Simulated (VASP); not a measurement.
# AlSi62 (a cell with a defect) in VASP: further runs, part 2 of 3

VASP 6.6.1. Earlier steps stand in the parts before.

### 3 Single point, LDA, collinear spin

Contents of INCAR:

```
SYSTEM = AlSi62
PREC = Accurate ; ENCUT = 520
EDIFF = 1E-7 ; ISMEAR = 0
SIGMA = 0.02 ; LREAL = Auto
LASPH = .True. ; NELM = 150
ALGO = Normal ; ISIF = 2
LWAVE = .False. ; LCHARG = .False.
ISPIN = 2 ; MAGMOM = 0 0 0 0 0 0 0 0 0 0 0 0 0 0 0 0 0 0 0 0 0 0 0 0 0 0 0 0 0 0 0 0 0 0 0 0 0 0 0 0 0 0 0 0 0 0 0 0 0 0 0 0 0 0 0 0 0 0 0 0 0 0 1
LORBIT = 11 ; GGA = CA
NBANDS = 166 ; NELECT = 249.0
LUSENCCL = .False.
```

Contents of KPOINTS:

```
Automatic mesh
0
Gamma
  1 1 1
  0 0 0
```

Contents of POSCAR:

```
AlSi62
1.0
   10.8600000000      0.0000000000      0.0000000000
    0.0000000000     10.8600000000      0.0000000000
    0.0000000000      0.0000000000     10.8600000000
Si Al
62 1
Direct
    0.4994637039      0.0005362961     -0.0010088270
    0.6258339326      0.1239066984      0.1264129531
    0.7507741384      0.2489623467     -0.0015270952
    0.8808828594      0.3722839843      0.1191171406
    0.7513872300     -0.0022913364      0.2486127700
    0.8735870469      0.1239066984      0.3741660674
    0.0000464007     -0.0002036799     -0.0000464007
    0.1267301033      0.1226746496      0.1256999878
    0.2446928901      0.2553071099      0.0048288315
    0.3773253504      0.3732698967      0.1256999878
    0.5002036799      0.4999535993     -0.0000464007
    0.6278375246      0.6228967331      0.1228967331
    0.7550029292      0.7449970708     -0.0023629727
    0.8771032669      0.8721624754      0.1228967331
    0.2511040896     -0.0006893709      0.2512894232
    0.3746371754      0.1253628246      0.3766283608
    0.5006893709      0.2488959104      0.2512894232
    0.6261539174      0.3741607722      0.3738460826
    0.7550029292      0.4976370273      0.2449970708
    0.8771032669      0.6228967331      0.3721624754
    0.5000617568     -0.0000617568      0.4999382432
    0.6233716392      0.1253628246      0.6253628246
    0.7487105768      0.2488959104      0.4993106291
    0.8743000122      0.3732698967      0.6226746496
    0.7487105768     -0.0006893709      0.7488959104
    0.8743000122      0.1226746496      0.8732698967
    0.1277160157      0.6191171406      0.1191171406
    0.2510376533      0.7492258616     -0.0015270952
    0.3760933016      0.8741660674      0.1264129531
    0.0015270952      0.2489623467      0.2492258616
    0.1263142340      0.3736857660      0.3744142916
    0.2510376533      0.4984729048      0.2492258616
    0.3760933016      0.6264129531      0.3741660674
    0.5022913364      0.7486127700      0.2486127700
    0.6257124790      0.8742875210      0.3742875210
    0.0010088270      0.0005362961      0.5005362961
    0.1229895677      0.1294745305      0.6294745305
    0.2491602685      0.2508397315      0.5026533892
    0.3705254695      0.3770104323      0.6294745305
    0.4994637039      0.4989911730      0.5005362961
    0.6258339326      0.6264129531      0.6239066984
    0.7513872300      0.7486127700      0.4977086636
    0.8735870469      0.8741660674      0.6239066984
    0.2491602685      0.0026533892      0.7508397315
    0.3705254695      0.1294745305      0.8770104323
    0.4973466108      0.2508397315      0.7508397315
    0.6255857084      0.3736857660      0.8736857660
    0.7507741384      0.4984729048      0.7489623467
    0.8808828594      0.6191171406      0.8722839843
    0.0023629727      0.7449970708      0.2449970708
    0.1258392278      0.8738460826      0.3738460826
    0.0000464007      0.4999535993      0.4997963201
    0.1267301033      0.6256999878      0.6226746496
    0.2511040896      0.7512894232      0.4993106291
    0.3746371754      0.8766283608      0.6253628246
   -0.0048288315      0.2553071099      0.7553071099
    0.2446928901      0.5048288315      0.7553071099
    0.3773253504      0.6256999878      0.8732698967
    0.5006893709      0.7512894232      0.7488959104
    0.6261539174      0.8738460826      0.8741607722
    0.0015270952      0.7492258616      0.7489623467
    0.1263142340      0.8744142916      0.8736857660
    0.0963354528      0.4036645472     -0.0963354528
```

Potentials or basis: VASP PAW LDA potentials, release 64 (Si, Al).

Started as:

```bash
cat potpaw_LDA.64/Si/POTCAR potpaw_LDA.64/Al/POTCAR > POTCAR
mpirun -np 1 vasp_gam > vasp.out
```

OUTCAR:

```text
SYSTEM = AlSi62
   PREC = Accurate
   ENCUT = 520
   EDIFF = 1E-7
   ISMEAR = 0
   LREAL = Auto
   LASPH = .True.
   NELM = 150
   ISIF = 2
   ISPIN = 2
   LORBIT = 11
   GGA = CA
   NELECT = 249.0

 ion  position               nearest neighbor table
   1  0.499  0.001  0.999-   2 2.37  29 2.37  60 2.37  45 2.38
   2  0.626  0.124  0.126-   5 2.34  17 2.35   1 2.37   3 2.37
   3  0.751  0.249  0.998-   4 2.35  47 2.35  26 2.35   2 2.37
   4  0.881  0.372  0.119-   3 2.35  30 2.35  19 2.36
   5  0.751  0.998  0.249-   2 2.34   6 2.34  35 2.35  14 2.36
   6  0.874  0.124  0.374-   5 2.34  23 2.35  36 2.37  30 2.37
   7  0.000  1.000  1.000-  14 2.34   8 2.35  26 2.35  62 2.37
   8  0.127  0.123  0.126-   9 2.33  15 2.34  30 2.35   7 2.35
   9  0.245  0.255  0.005-   8 2.33  10 2.33  45 2.38  63 2.53
[... 670 lines left out ...]
      8.16007     10.83512      2.69993        -0.004882      0.011309      0.004882
      9.48716      1.34563      4.06344         0.001753     -0.009128      0.001586
[... 55 lines left out ...]
      1.37177      9.49614      9.48823         0.003982      0.001152     -0.003982
      1.04620      4.38380      9.81380        -0.016364      0.016364      0.016364
 -----------------------------------------------------------------------------------
    total drift:                                0.010732     -0.010732     -0.010732

  FREE ENERGIE OF THE ION-ELECTRON SYSTEM (eV)
  ---------------------------------------------------
  free  energy   TOTEN  =      -375.7625594108 eV

  energy  without entropy=     -375.7590731837  energy(sigma->0) =     -375.76081630

 total charge

# of ion       s       p       d       tot
------------------------------------------
    1        0.756   0.929   0.000   1.685
    2        0.752   0.940   0.000   1.692
    3        0.750   0.943   0.000   1.694
    4        0.784   0.856   0.000   1.639
    5        0.746   0.955   0.000   1.701
    6        0.752   0.940   0.000   1.692
[... 55 lines left out ...]
   62        0.747   0.953   0.000   1.700
   63        0.422   0.333   0.000   0.755
--------------------------------------------------
tot         46.977  58.802   0.000 105.779

 magnetization (x)

# of ion       s       p       d       tot
------------------------------------------
    1        0.000   0.004   0.000   0.004
    2        0.000   0.006   0.000   0.006
    3        0.000   0.009   0.000   0.009
    4        0.000   0.004   0.000   0.004
    5        0.000   0.005   0.000   0.005
    6        0.000   0.006   0.000   0.006
[... 55 lines left out ...]
   62        0.000   0.012   0.000   0.012
   63        0.004   0.002   0.000   0.007
--------------------------------------------------
tot          0.012   0.379   0.000   0.391
```

OSZICAR:

```text
N       E                     dE             d eps       ncg     rms          rms(c)
DAV:   1     0.118868926665E+04    0.11887E+04   -0.10751E+05   664   0.131E+03
DAV:   2    -0.210484529106E+03   -0.13992E+04   -0.13144E+04   852   0.212E+02
DAV:   3    -0.378460302190E+03   -0.16798E+03   -0.16148E+03   840   0.629E+01
DAV:   4    -0.383812291073E+03   -0.53520E+01   -0.53124E+01   784   0.134E+01
DAV:   5    -0.383945436949E+03   -0.13315E+00   -0.13268E+00   800   0.239E+00    0.279E+01
DAV:   6    -0.378221628867E+03    0.57238E+01   -0.55556E+00   752   0.329E+00    0.166E+01
DAV:   7    -0.375751036451E+03    0.24706E+01   -0.57641E+00   752   0.370E+00    0.268E+00
DAV:   8    -0.375769132669E+03   -0.18096E-01   -0.38441E-01   784   0.117E+00    0.985E-01
DAV:   9    -0.375762569718E+03    0.65630E-02   -0.23491E-02   768   0.323E-01    0.562E-01
DAV:  10    -0.375762242033E+03    0.32768E-03   -0.99541E-03   800   0.168E-01    0.319E-01
DAV:  11    -0.375762461006E+03   -0.21897E-03   -0.89640E-04   752   0.564E-02    0.153E-01
DAV:  12    -0.375762527542E+03   -0.66536E-04   -0.22358E-04   768   0.280E-02    0.671E-02
DAV:  13    -0.375762558147E+03   -0.30605E-04   -0.64919E-05   752   0.153E-02    0.226E-02
DAV:  14    -0.375762560034E+03   -0.18865E-05   -0.14131E-05   800   0.627E-03    0.968E-03
DAV:  15    -0.375762559445E+03    0.58888E-06   -0.26861E-06   776   0.319E-03    0.614E-03
DAV:  16    -0.375762559410E+03    0.35161E-07   -0.10618E-06   768   0.175E-03    0.205E-03
DAV:  17    -0.375762559411E+03   -0.12252E-08   -0.10148E-07   432   0.628E-04
   1 F= -.37576256E+03 E0= -.37576082E+03  d E =-.348623E-02  mag=     0.8746
```

Wall time 2 min (1 × NVIDIA H100 80GB with 1 thread of Intel Xeon Platinum 8481C at 2.70GHz (Sapphire Rapids), shared host); peak memory 1.9 GiB.

Results:

```
Free energy                                           : -375.7626 eV
Largest force                                         : 0.028 eV/Å
Net moment                                            : 0.87 μB per cell
Valence electrons inside the program's atomic spheres : Si 1.69, 1.64, 1.70, 1.71 (each value once); Al 0.76
```

Forces in eV/Å, atoms in the order of the input:
```
Si   0.001 -0.001 -0.008
Si  -0.002 -0.009 -0.002
Si   0.002  0.010  0.000
Si   0.004 -0.004 -0.004
Si  -0.005  0.011  0.005
Si   0.002 -0.009  0.002
Si  -0.001 -0.006  0.001
Si   0.003  0.000 -0.005
Si   0.006 -0.006  0.013
Si   0.000 -0.003 -0.005
Si   0.006  0.001  0.001
Si  -0.008  0.005  0.005
Si   0.009 -0.009  0.002
Si  -0.005  0.008  0.005
Si  -0.006 -0.008  0.006
Si   0.001 -0.001 -0.005
Si   0.008  0.006  0.006
Si   0.000  0.009  0.000
Si   0.009  0.002 -0.009
Si  -0.005  0.005  0.008
Si   0.005 -0.005 -0.005
Si   0.005 -0.001 -0.001
Si  -0.006  0.006 -0.008
Si   0.005 -0.003  0.000
Si  -0.006 -0.008  0.006
Si   0.005  0.000 -0.003
Si   0.004 -0.004 -0.004
Si  -0.010 -0.002  0.000
Si   0.009  0.002 -0.002
Si   0.000  0.010 -0.002
Si   0.004 -0.004  0.001
Si  -0.010  0.000 -0.002
Si   0.009 -0.002  0.002
Si  -0.011  0.005  0.005
Si   0.008 -0.008 -0.008
Si   0.008 -0.001 -0.001
Si  -0.006  0.008  0.008
Si   0.001 -0.001 -0.003
Si  -0.008  0.006  0.008
Si   0.001 -0.008 -0.001
Si  -0.002 -0.002 -0.009
Si  -0.005  0.005  0.011
Si   0.002  0.002 -0.009
Si   0.001 -0.003 -0.001
Si  -0.008  0.008  0.006
Si   0.003 -0.001 -0.001
Si  -0.001 -0.004 -0.004
Si   0.002  0.000  0.010
Si   0.004 -0.004 -0.004
Si  -0.002 -0.009 -0.009
Si  -0.009  0.000  0.000
Si  -0.001  0.001 -0.006
Si   0.003 -0.005  0.000
Si  -0.006  0.006 -0.008
Si   0.001 -0.005 -0.001
Si  -0.013 -0.006 -0.006
Si   0.006  0.013 -0.006
Si   0.000 -0.005 -0.003
Si   0.008  0.006  0.006
Si   0.000  0.000  0.009
Si   0.000 -0.002  0.010
Si   0.004  0.001 -0.004
Al  -0.016  0.016  0.016
```

Caveat: the k points lie up to 0.58 Å⁻¹ apart; the cell carries a net charge on a neutralising background, which shifts energy and pressure.

[end of part 2 of 3]
